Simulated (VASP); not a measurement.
**Sb: single point with PBE**

The system is Sb, a sheet with vacuum.

```
Sb
1.0
     4.12043    0.00000    0.00000
    -2.06022    3.56840    0.00000
     0.00000    0.00000   27.10000
Sb
2
Direct
  0.33333 0.66667 0.25859
  0.66667 0.33333 0.31890
```

| Property | Result |
| --- | --- |
| Program | VASP 6.6.1 |
| Task | single point |
| Functional | PBE |
| Potentials or basis | VASP PAW PBE potentials, release 64 (Sb_d_GW) |
| Cutoff | 400 eV |
| k mesh | 12 × 12 × 1 |
| Occupations | gaussian, width 0.03 eV |
| Spin | no spin polarisation |

- Band gap on the k mesh: 1.31 eV (least direct gap 1.59 eV)

Levels at points of the mesh, in eV from the valence-band top:
```csv
k point,band 11,band 12,band 13,band 14,band 15,band 16,band 17,band 18,band 19,band 20
"(0.00, 0.00, 0.00)",-11.25,-6.30,-0.58,0.00,0.00,1.59,2.79,2.79,4.31,4.56
"(0.50, 0.00, 0.00)",-9.34,-7.76,-2.93,-1.54,-1.45,1.66,2.48,3.56,5.12,6.82
```

It took 3.2 min on 1 thread of AMD EPYC 7R13 Processor (Zen 3), with other jobs on the host, peak memory 0.4 GiB.

Caveat: spin-orbit coupling is left out, which moves the levels of the heavy elements.
